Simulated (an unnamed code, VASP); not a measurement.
## CrSO in VASP and in the unnamed code

The input POSCAR:

```
CrSO
1.0
    2.9244208920      0.0000000000      0.0000000000
   -1.4622104460      2.5326227839      0.0000000000
    0.0000000000      0.0000000000     29.0441106616
Cr O S
1 1 1
Direct
    0.0000000000      0.0000000000      0.3176355729
    0.3333333333      0.6666666667      0.3480537198
    0.6666666667      0.3333333333      0.2639311839
```

File INCAR.step1:

```
SYSTEM = CrSO
  ALGO = Normal
  DIPOL = 0.5 0.5 0.310
  EDIFF = 1E-4
  ENCUT = 520
  GGA = PE
  IDIPOL = 3
  ISMEAR = -1
  LASPH = .True.
  LCHARG = .False.
  LDIPOL = .True.
  LREAL = .False.
  LWAVE = .True.
  NBANDS = 19
  NELM = 60
  PREC = Accurate
  SIGMA = 0.02
```

INCAR.step2

```
SYSTEM = CrSO
  ALGO = Normal
  DIPOL = 0.5 0.5 0.310
  EDIFF = 1E-6
  ENCUT = 520
  IDIPOL = 3
  ISIF = 2
  ISMEAR = -1
  ISTART = 1
  LASPH = .True.
  LCHARG = .False.
  LDIPOL = .True.
  LMIXTAU = .True.
  LREAL = .False.
  LWAVE = .False.
  METAGGA = R2SCAN
  NBANDS = 19
  NELM = 60
  PREC = Accurate
  SIGMA = 0.02
```

KPOINTS

```
k-points
0
Gamma
  12 12 1
  0 0 0
```

Input for the unnamed code:

```yaml
crystal:
  lattice:
    - [2.924420892, 0.0, 0.0]
    - [-1.462210446, 2.5326227839, 0.0]
    - [0.0, 0.0, 29.0441106616]
  atoms:
    - { symbol: Cr, position: [0.0, 0.0, 0.3176355729] }
    - { symbol: O, position: [0.3333333333, 0.6666666667, 0.3480537198] }
    - { symbol: S, position: [0.6666666667, 0.3333333333, 0.2639311839] }
  periodic: [true, true, false]
kpoints:
  mp_grid: { grid: [12, 12, 1] }
  band_path:
    path: [[0.0, 0.0, 0.0], [0.5, 0.0, 0.0], [0.3333333333, 0.3333333333, 0.0]]
    npoints: 1
hamiltonian:
  xc: r2scan
scf:
  occupations: { method: fermi_dirac, width: 0.02 }
  n_extra_bands: 4
output:
  forces: true
  stress: true
  eigenvalues: true
  write_density: true
  write_potential: true
  elf: true
  volumetric_format: npy
```

Alike in both runs: task single point; functional r2SCAN; k mesh 12 × 12 × 1; occupations fermi-dirac, width 0.02 eV; no spin polarisation.

|  | VASP | unnamed code |
| --- | --- | --- |
| version | VASP 6.6.1 | unnamed code |
| potentials or method | VASP PAW PBE potentials, release 64 (Cr_pv, O, S) | plane waves, PAW |
| plane-wave cutoff (eV) | 520 | 500 |
| valence electrons in the cell | 24 | 26 |

VASP gave:

| Quantity | Value |
| --- | --- |
| rms of the force components (eV/Å) | 0.041 |

**Question.** Estimate the unnamed code's values.

**Answer.** rms of the force components (eV/Å): 0.000.

VASP's potentials were made for PBE, not for r2SCAN. Atom by atom the forces differ by 0.042 eV/Å (rms over components). VASP's potentials hold 24 valence electrons a cell and the unnamed code's 26, so a difference there can come from the potentials and not from the codes. The unnamed code's warnings: xc potential rough in thin density.

Cost of the runs:

- unnamed code: 6.8 s of wall time on 4 threads of an Arm Neoverse V2, started by `dft run input.yaml --threads 4 --pin off --max-ram 5529MiB --backend cpu --events-out ev --progress --plain --runs-dir out`.

Each time is that of a single run on a host shared with other jobs, which can slow it. A time includes anything else that the run computed. The unnamed code was a development build. These times show the scale of the cost.
